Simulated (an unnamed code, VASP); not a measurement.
# Two plane-wave programs on YbPb7Se8

```xyz
16
Lattice="0.0000 6.1170 6.1170 6.1170 0.0000 6.1170 6.1170 6.1170 0.0000" Properties=species:S:1:pos:R:3 pbc="T T T"
Se    3.0585    3.0585    3.0585
Se    6.1170    6.1170    3.0585
Se    6.1170    3.0585    6.1170
Se    9.1755    6.1170    6.1170
Se    3.0585    6.1170    6.1170
Se    6.1170    9.1755    6.1170
Se    6.1170    6.1170    9.1755
Se    9.1755    9.1755    9.1755
Pb    0.0000    0.0000    0.0000
Pb    3.0585    3.0585    0.0000
Pb    3.0585    0.0000    3.0585
Pb    6.1170    3.0585    3.0585
Pb    3.0585    6.1170    3.0585
Pb    3.0585    3.0585    6.1170
Pb    6.1170    6.1170    6.1170
Yb    0.0000    3.0585    3.0585
```

Alike in both runs: task single point; functional PBE; k mesh 2 × 2 × 2; occupations fermi-dirac, width 0.01 eV; collinear spin; Hubbard terms Yb f U = 3.7 eV.

|  | VASP | unnamed code |
| --- | --- | --- |
| version | VASP 6.6.1 | unnamed code |
| potentials or method | VASP PAW PBE potentials, release 64 (Se, Pb_d, Yb) | PAW, plane waves, scalar-relativistic |
| plane-wave cutoff (eV) | 520 | 420 |
| valence electrons in the cell | 170 | 250 |

VASP gave:

- pressure (GPa): 2.3
- rms of the force components (eV/Å): 0.146

Which values does the unnamed code return?

Pressure (GPa): 2.0; rms of the force components (eV/Å): 0.141.

The programs project onto different local orbitals, so the same U acts differently, and such runs can settle in different states. VASP's potentials hold 170 valence electrons a cell and the unnamed code's 250, so a difference there can come from the potentials and not from the codes. The unnamed code's warnings: no starting moments.

The k mesh is coarse, so the values compare programs but aren't converged. Spin-orbit coupling is off throughout.

How long it took:

|  | VASP | unnamed code |
| --- | --- | --- |
| wall time | not given | 23 s |
| run on | 1 core | 4 threads |
| processor | Intel Xeon 6975P-C (Granite Rapids) | Arm Neoverse N1 |
| launch command | `mpirun -np 1 vasp_std > vasp.out` | `dft run input.yaml --threads 4 --pin off --max-ram 9216MiB --backend cpu --events-out ev --progress --plain --runs-dir out` |

Each time is that of a single run on a host shared with other jobs, which can slow it. A run may also have computed things that aren't shown. The unnamed code was a development build.
